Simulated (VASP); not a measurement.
## In2Sb3O: single point with PBE

Crystal: In2Sb3O.

```xyz
6
Lattice="5.9100 0.0000 0.0000 -2.9550 5.1182 0.0000 0.0000 0.0000 5.6357" Properties=species:S:1:pos:R:3 pbc="T T T"
In    0.0000    3.4121    0.0000
In    2.9550    1.7061    0.0000
Sb    2.9550    0.0000    2.8178
Sb    1.4775    2.5591    2.8178
Sb   -1.4775    2.5591    2.8178
O     0.0000    0.0000    0.0000
```

The cell was generated, and may not be a known phase.

```yaml
Program: VASP 6.6.1
Task: single point
Functional: PBE
Potentials_or_basis: VASP PAW PBE potentials, release 64 (In_d, Sb, O)
Cutoff: 600 eV
k_mesh: 3 × 3 × 4
Occupations: gaussian, width 0.2 eV
Spin: no spin polarisation
Dipole_correction: no
Further_INCAR_settings: ALGO = Normal; EDIFF = 1e-06; NBANDS = 32
```

```
Pressure               : 0.2 GPa
Band gap on the k mesh : zero (an odd number of electrons rules out a gap without spin polarisation)
```

Stress tensor (GPa, compression positive):
```
0.00 0.00 0.00
0.00 0.00 0.00
0.00 0.00 0.75
```

Levels at points of the mesh, in eV from the Fermi level:
```
           k point  band 20  band 21  band 22  band 23  band 24  band 25  band 26  band 27  band 28  band 29
(0.00, 0.00, 0.00)    -0.92    -0.48    -0.48    -0.18     0.31     0.31     1.29     1.38     1.38     3.73
(0.00, 0.00, 0.50)    -1.61    -1.61    -0.79    -0.79    -0.42     0.87     2.29     4.00     4.00     4.36
```

Wall time 80 s on 1 thread of Intel Xeon 8481C, on a shared host, peak memory 0.35 GiB.

Caveat: the k points lie up to 0.41 Å⁻¹ apart, too coarse for converged energies and pressures of a metal; spin-orbit coupling is left out, which moves the levels of the heavy elements; an odd number of electrons without spin polarisation forces a metal; a magnetic or distorted state may lie lower.
